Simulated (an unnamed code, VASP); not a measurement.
## BaOsO3: VASP beside the unnamed code

File INCAR:

```
PREC = Accurate ; ENCUT = 600
EDIFF = 1E-7 ; ISMEAR = 0
SIGMA = 0.1 ; LREAL = F
LASPH = T ; NELM = 120
ALGO = Normal ; ISIF = 3
LWAVE = F ; LCHARG = F
GGA = B5 ; ALDAX = 1.0
AGGAX = 1.0 ; AGGAC = 1.0
ALDAC = 0.0 ; IVDW = 12
VDW_S6 = 1.0 ; VDW_S8 = 2.6996
VDW_A1 = 0.4298 ; VDW_A2 = 4.2359
IBRION = 2 ; NSW = 80
EDIFFG = -0.01 ; GGA_COMPAT = F
NELMIN = 4
```

Contents of KPOINTS:

```
regular mesh
0
Gamma
  6 6 6
```

Contents of POSCAR:

```
BaOsO3
1.0
    4.0642300000      0.0000000000      0.0000000000
    0.0000000000      4.0642300000      0.0000000000
    0.0000000000      0.0000000000      4.0642300000
Ba Os O
1 1 3
Direct
    0.0000000000      0.0000000000      0.0000000000
    0.5000000000      0.5000000000      0.5000000000
    0.0000000000      0.5000000000      0.5000000000
    0.5000000000      0.0000000000      0.5000000000
    0.5000000000      0.5000000000      0.0000000000
```

Input for the unnamed code:

```yaml
crystal:
  lattice:
    - [4.06423, 0.0, 0.0]
    - [0.0, 4.06423, 0.0]
    - [0.0, 0.0, 4.06423]
  atoms:
    - { symbol: Ba, position: [0.0, 0.0, 0.0] }
    - { symbol: Os, position: [0.5, 0.5, 0.5] }
    - { symbol: O, position: [0.0, 0.5, 0.5] }
    - { symbol: O, position: [0.5, 0.0, 0.5] }
    - { symbol: O, position: [0.5, 0.5, 0.0] }
basis:
  ecutwfc: 420.0
kpoints:
  mp_grid:
    grid: [6, 6, 6]
hamiltonian:
  xc: blyp
  dispersion: d3bj
scf:
  convergence:
    dr2_threshold: 1.0e-10
  occupations:
    method: gaussian
    width: 0.1
relax:
  cell: {}
```

Alike in both runs: task relaxation of cell and atoms; functional BLYP; dispersion D3(BJ); k mesh 6 × 6 × 6; occupations gaussian, width 0.1 eV; no spin polarisation.

|  | VASP | unnamed code |
| --- | --- | --- |
| version | VASP 6.6.1 | unnamed code |
| potentials or method | VASP PAW PBE potentials, release 64 (Ba_sv, Os, O), cutoff 600 eV | plane waves, PAW |
| valence electrons in the cell | 36 | 44 |

VASP gave:

- relaxed volume (Å³/atom): 13.46
- relaxed length of the cell vector where the two differ most in proportion (Å): 4.068

Question: Estimate the unnamed code's values.

Answer: Relaxed volume (Å³/atom): 13.22; relaxed length of the cell vector where the two differ most in proportion (Å): 4.043.

VASP's potentials were made for PBE, not for BLYP. VASP's potentials hold 36 valence electrons a cell and the unnamed code's 44, so a difference there can come from the potentials and not from the codes.

Neither program's run includes spin-orbit coupling.
